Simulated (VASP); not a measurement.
# Sb (Pm-3n) in VASP: notebook

The runs below take Sb through single point, relaxation of cell and atoms, with revPBE.

Everything below comes from runs of VASP 6.6.1. Logs are shortened: lines on timing, memory, paths and dates and some standing lists are left out, and cuts for length are marked.

### 1 The cell of the first run

The structure is cubic, space group Pm-3n (No. 223). Conventional cell: a = 6.110 Å, b = 6.110 Å, c = 6.110 Å, α = 90.00°, β = 90.00°, γ = 90.00°. Sb (site symmetry m-3) has 12 Sb at 3.42 Å within 4.5 Å. Sb (site symmetry -4m2) has 14 Sb at 3.05 to 3.74 Å within 4.0 Å.

### 2 Single point, revPBE

File INCAR:

```
  ALGO = Normal
  EDIFF = 1E-6
  ENCUT = 500
  GGA = RE
  GGA_COMPAT = F
  ISIF = 2
  ISMEAR = -1
  LASPH = T
  LCHARG = F
  LREAL = F
  LWAVE = F
  NBANDS = 30
  NELM = 120
  PREC = Accurate
  SIGMA = 0.1
```

File KPOINTS:

```
k-points
0
Gamma
  4 4 4
```

File POSCAR:

```
Sb
1.0
    6.1096641991      0.0000000000      0.0000000000
    0.0000000000      6.1096641991      0.0000000000
    0.0000000000      0.0000000000      6.1096641991
Sb
8
Direct
    0.0000000000      1.0000000000      1.0000000000
    0.5000000000      0.5000000000      0.5000000000
    0.2500000000      0.0000000000      0.5000000000
    0.7500000000      0.0000000000      0.5000000000
    0.5000000000      0.2500000000      0.0000000000
    0.5000000000      0.7500000000      1.0000000000
    1.0000000000      0.5000000000      0.2500000000
    1.0000000000      0.5000000000      0.7500000000
```

Potentials or basis: VASP PAW PBE potentials, release 64 (Sb).

Started as:

```
$ cat potpaw_PBE.64/Sb/POTCAR > POTCAR
$ mpirun -np 1 vasp_std > vasp.out
```

OUTCAR:

```text
EDIFF = 1E-6
   ENCUT = 500
   GGA = RE
   ISIF = 2
   ISMEAR = -1
   LASPH = T
   LREAL = F
   NELM = 120
   PREC = Accurate

 ion  position               nearest neighbor table
   1  0.000  0.000  0.000-   3 3.42   4 3.42   5 3.42   6 3.42   7 3.42   8 3.42   3 3.42   4 3.42
                             7 3.42   8 3.42   5 3.42   6 3.42
   2  0.500  0.500  0.500-   3 3.42   4 3.42   5 3.42   6 3.42   7 3.42   8 3.42   5 3.42   6 3.42
                             3 3.42   4 3.42   7 3.42   8 3.42
   3  0.250  0.000  0.500-   4 3.05   4 3.05   1 3.42   1 3.42   2 3.42   2 3.42   8 3.74   5 3.74
                             5 3.74   6 3.74   6 3.74   7 3.74   8 3.74   7 3.74
   4  0.750  0.000  0.500-   3 3.05   3 3.05   1 3.42   1 3.42   2 3.42   2 3.42   8 3.74   5 3.74
                             5 3.74   6 3.74   6 3.74   7 3.74   8 3.74   7 3.74
   5  0.500  0.250  0.000-   6 3.05   6 3.05   1 3.42   2 3.42   2 3.42   1 3.42   8 3.74   4 3.74
                             3 3.74   4 3.74   3 3.74   7 3.74   7 3.74   8 3.74
   6  0.500  0.750  0.000-   5 3.05   5 3.05   1 3.42   2 3.42   2 3.42   1 3.42   8 3.74   4 3.74
                             3 3.74   4 3.74   3 3.74   7 3.74   7 3.74   8 3.74
   7  0.000  0.500  0.250-   8 3.05   8 3.05   1 3.42   2 3.42   1 3.42   2 3.42   3 3.74   4 3.74
                             5 3.74   3 3.74   4 3.74   6 3.74   5 3.74   6 3.74
   8  0.000  0.500  0.750-   7 3.05   7 3.05   1 3.42   2 3.42   1 3.42   2 3.42   3 3.74   4 3.74
                             5 3.74   3 3.74   4 3.74   6 3.74   5 3.74   6 3.74

  LATTYP: Found a simple cubic cell.
 ALAT       =     6.1096641991

  Lattice vectors:

 A1 = (   6.1096641991,   0.0000000000,   0.0000000000)
 A2 = (   0.0000000000,   6.1096641991,   0.0000000000)
 A3 = (   0.0000000000,   0.0000000000,   6.1096641991)

Analysis of symmetry for initial positions (statically):
=====================================================================
 Subroutine PRICEL returns:
 Original cell was already a primitive cell.

 Routine SETGRP: Setting up the symmetry group for a
 simple cubic supercell.

 Subroutine GETGRP returns: Found 48 space group operations
 (whereof 24 operations were pure point group operations)
 out of a pool of 48 trial point group operations.

The static configuration has the point symmetry T_h .
 The point group associated with its full space group is O_h .

Analysis of symmetry for dynamics (positions and initial velocities):
=====================================================================
 Subroutine PRICEL returns:
 Original cell was already a primitive cell.

 Routine SETGRP: Setting up the symmetry group for a
 simple cubic supercell.

 Subroutine GETGRP returns: Found 48 space group operations
 (whereof 24 operations were pure point group operations)
 out of a pool of 48 trial point group operations.

The dynamic configuration has the point symmetry T_h .
 The point group associated with its full space group is O_h .

 Subroutine INISYM returns: Found 48 space group operations
 (whereof 24 operations are pure point group operations),
 and found     1 'primitive' translations

----------------------------------------------------------------------------------------

                                     Primitive cell

  volume of cell :     228.0615

  direct lattice vectors                    reciprocal lattice vectors
     6.109664199  0.000000000  0.000000000     0.163675117  0.000000000  0.000000000
     0.000000000  6.109664199  0.000000000     0.000000000  0.163675117  0.000000000
     0.000000000  0.000000000  6.109664199     0.000000000  0.000000000  0.163675117

  length of vectors
     6.109664199  6.109664199  6.109664199     0.163675117  0.163675117  0.163675117

  position of ions in fractional coordinates (direct lattice)
     0.000000000  0.000000000  0.000000000
     0.500000000  0.500000000  0.500000000
     0.250000000  0.000000000  0.500000000
     0.750000000  0.000000000  0.500000000
     0.500000000  0.250000000  0.000000000
     0.500000000  0.750000000  0.000000000
     0.000000000  0.500000000  0.250000000
     0.000000000  0.500000000  0.750000000

  ion indices of the primitive-cell ions
   primitive index   ion index
                 1           1
                 2           2
                 3           3
                 4           4
                 5           5
                 6           6
                 7           7
                 8           8

----------------------------------------------------------------------------------------

 KPOINTS: k-points

Automatic generation of k-mesh.
 Grid dimensions read from file:
 generate k-points for:    4    4    4

 Generating k-lattice:

  Cartesian coordinates                     Fractional coordinates (reciprocal lattice)
     0.040918779  0.000000000  0.000000000     0.250000000  0.000000000  0.000000000
     0.000000000  0.040918779  0.000000000     0.000000000  0.250000000  0.000000000
     0.000000000  0.000000000  0.040918779     0.000000000  0.000000000  0.250000000

  Length of vectors
     0.040918779  0.040918779  0.040918779

  Shift w.r.t. Gamma in fractional coordinates (k-lattice)
     0.000000000  0.000000000  0.000000000

 Subroutine IBZKPT returns following result:
 ===========================================

 Found     10 irreducible k-points:

 Following reciprocal coordinates:
            Coordinates               Weight
  0.000000  0.000000  0.000000      1.000000
  0.250000  0.000000  0.000000      6.000000
  0.500000  0.000000  0.000000      3.000000
  0.250000  0.250000  0.000000     12.000000
  0.500000  0.250000  0.000000     12.000000
  0.500000  0.500000  0.000000      3.000000
  0.250000  0.250000  0.250000      8.000000
  0.500000  0.250000  0.250000     12.000000
  0.500000  0.500000  0.250000      6.000000
  0.500000  0.500000  0.500000      1.000000
   k-points           NKPTS =     10   k-points in BZ     NKDIM =     10   number of bands    NBANDS=     30
   number of dos      NEDOS =    301   number of ions     NIONS =      8
   total plane-waves  NPLWV = 110592
   dimension x,y,z NGX =    48 NGY =   48 NGZ =   48
   dimension x,y,z NGXF=    96 NGYF=   96 NGZF=   96
   ions per type =               8
   NGX,Y,Z   is equivalent  to a cutoff of  13.06, 13.06, 13.06 a.u.
   NGXF,Y,Z  is equivalent  to a cutoff of  26.12, 26.12, 26.12 a.u.
 SYSTEM =  unknown system
   PREC   = accura    normal or accurate (medium, high low for compatibility)
   ISTART =      0    job   : 0-new  1-cont  2-samecut
   ICHARG =      2    charge: 1-file 2-atom 10-const
   ISPIN  =      1    spin polarized calculation?
   LNONCOLLINEAR =      F non collinear calculations
   LSORBIT =      F    spin-orbit coupling
   LASPH  =      T    aspherical Exc in radial PAW
   ENCUT  =  500.0 eV  36.75 Ry    6.06 a.u.  11.14 11.14 11.14*2*pi/ulx,y,z
   NELM   =    120;   NELMIN=  2; NELMDL= -5     # of ELM steps
   EDIFF  = 0.1E-05   stopping-criterion for ELM
   LREAL  =      F    real-space projection
   EDIFFG = 0.1E-04   stopping-criterion for IOM
   NSW    =      0    number of steps for IOM
   IBRION =     -1    ionic relax: 0-MD 1-quasi-New 2-CG
   NFREE  =      0    steps in history (QN), initial steepest desc. (CG)
   ISIF   =      2    stress and relaxation
   ISYM   =      2    0-nonsym 1-usesym 2-fastsym
   POTIM  = 0.5000    time-step for ionic-motion
   TEBEG  =    0.0;   TEEND  =   0.0 temperature during run
   PSTRESS=    0.0 pullay stress
   NELECT =      40.0000    total number of electrons
   NUPDOWN=      -1.0000    fix difference up-down
   EMIN   =  10.00;   EMAX   =-10.00  energy-range for DOS
   EFERMI =   0.00;   METHOD = LEGACY
   ISMEAR =    -1;   SIGMA  =   0.10  broadening in eV -4-tet -1-fermi 0-gaus
   EFERMI_NEDOS =   21; number of points for ismear=-14 and -15
   IALGO  =     38    algorithm
   IMIX   =      4    mixing-type and parameters
     AMIX     =   0.40;   BMIX     =  1.00
     AMIX_MAG =   1.60;   BMIX_MAG =  1.00
  volume/ion in A,a.u.               =      28.51       192.38
  Fermi-wavevector in a.u.,A,eV,Ry     =   0.916384  1.731715 11.425623  0.839760
  Thomas-Fermi vector in A             =   2.041233
   LORBIT       =      0    0 simple, 1 ext, 2 COOP (PROOUT), +10 PAW based schemes
   GGA     = RE    functional components
   LHFCALC =     F    Hartree Fock is set to
   AEXX    =    0.0000 exact exchange contribution
   IVDW    =     0    specifies the selected vdW correction
   LEPSILON=     F    determine dielectric tensor
   LRPA    =     F    only Hartree local field effects (RPA)
 non-spin polarized calculation
  energy-cutoff  :      500.00
  volume of cell :      228.06
 maximum number of plane-waves:      5832
 NGX is ok and might be reduce to    48

 number of electron      39.9999995 magnetization

 Free energy of the ion-electron system (eV)
  ---------------------------------------------------
  ext. energy  EPLUGINS =         0.00000000
  ---------------------------------------------------
  free energy    TOTEN  =       -27.51284881 eV

  energy without entropy =      -27.25051829  energy(sigma->0) =      -27.38168355

 E-fermi :   7.8996     XC(G=0):  -9.9477

 val. band max:        7.8521055153   @ k =   0.2500   0.2500   0.0000
 cond. band min:       7.9619234595   @ k =   0.5000   0.5000   0.5000
 fundamental gap:      0.1098179443
 Fermi energy:         7.8996253136

 k-point     1 :       0.0000    0.0000    0.0000
  band No.  band energies     occupation
      1      -4.6661      2.00000
      2      -1.8585      2.00000
      3      -1.8585      2.00000
      4      -1.5695      2.00000
      5      -0.0959      2.00000
      6      -0.0959      2.00000
[... 22 lines left out ...]
     29      10.8885      0.00000
     30      12.9661      0.00000
[... 266 lines left out ...]
  band No.  band energies     occupation
      1      -1.8690      2.00000
      2      -1.8690      2.00000
      3      -1.8690      2.00000
      4      -1.8690      2.00000
      5      -1.8690      2.00000
      6      -1.8690      2.00000
[... 22 lines left out ...]
     29       8.5549      0.00285
     30       8.5549      0.00285

------------------------ aborting loop because EDIFF is reached ----------------------------------------

  FORCE on cell =-STRESS in cart. coord.  units (eV):
  Direction    XX          YY          ZZ          XY          YZ          ZX
  --------------------------------------------------------------------------------------
  -------------------------------------------------------------------------------------
  Total       -0.2309130     -0.2309130     -0.2309130      0.0000000      0.0000000      0.0000000
  in kB       -1.6222095     -1.6222095     -1.6222095      0.0000000      0.0000000      0.0000000
  external PRESSURE =      -1.6222095 kB  Pullay stress =       0.0000000 kB

 VOLUME and BASIS-vectors are now :
 -----------------------------------------------------------------------------
  energy-cutoff  :      500.00
  volume of cell :      228.06
      direct lattice vectors                 reciprocal lattice vectors
     6.109664199  0.000000000  0.000000000     0.163675117  0.000000000  0.000000000
     0.000000000  6.109664199  0.000000000     0.000000000  0.163675117  0.000000000
     0.000000000  0.000000000  6.109664199     0.000000000  0.000000000  0.163675117

 POSITION                                       TOTAL-FORCE (eV/Angst)
 -----------------------------------------------------------------------------------
      0.00000      0.00000      0.00000         0.000000     -0.000000      0.000000
      3.05483      3.05483      3.05483         0.000000     -0.000000      0.000000
      1.52742      0.00000      3.05483         0.000000      0.000000     -0.000000
      4.58225      0.00000      3.05483        -0.000000      0.000000      0.000000
      3.05483      1.52742      0.00000         0.000000     -0.000000     -0.000000
      3.05483      4.58225      0.00000        -0.000000     -0.000000      0.000000
      0.00000      3.05483      1.52742         0.000000      0.000000      0.000000
      0.00000      3.05483      4.58225        -0.000000     -0.000000      0.000000
 -----------------------------------------------------------------------------------
    total drift:                               -0.000000     -0.000000      0.000000

  FREE ENERGIE OF THE ION-ELECTRON SYSTEM (eV)
  ---------------------------------------------------
  free  energy   TOTEN  =       -27.5128488067 eV

  energy  without entropy=      -27.2505182872  energy(sigma->0) =      -27.38168355
```

Run time: 58 s. Hardware: 1 thread of Intel Xeon 8481C, shared host; peak memory 0.32 GiB.

Results:

| Item | Value |
| --- | --- |
| Free energy | -27.5128 eV |
| Pressure | -0.2 GPa |
| Band gap on the k mesh | zero (bands 20 and 21 overlap by 0.16 eV) |

Levels at points of the mesh, in eV from the Fermi level:
```tsv
k point	band 17	band 18	band 19	band 20	band 21	band 22	band 23	band 24
(0.00, 0.00, 0.00)	-2.20	-1.56	-1.56	-1.56	0.76	0.76	0.76	1.17
(0.50, 0.00, 0.00)	-1.23	-1.23	-0.69	-0.69	0.25	0.25	1.05	1.05
(0.50, 0.50, 0.00)	-1.23	-1.23	-0.54	-0.25	0.29	0.54	1.15	1.15
(0.50, 0.50, 0.50)	0.06	0.06	0.06	0.06	0.06	0.06	0.11	0.11
```

Caveat: the PAW data sets were made with another functional, which shifts forces and pressure a little; spin-orbit coupling is left out, which moves the levels of the heavy elements.

[end of part 1 of 2]

The gap in the log of VASP goes by the Fermi energy; the results here count the filled bands.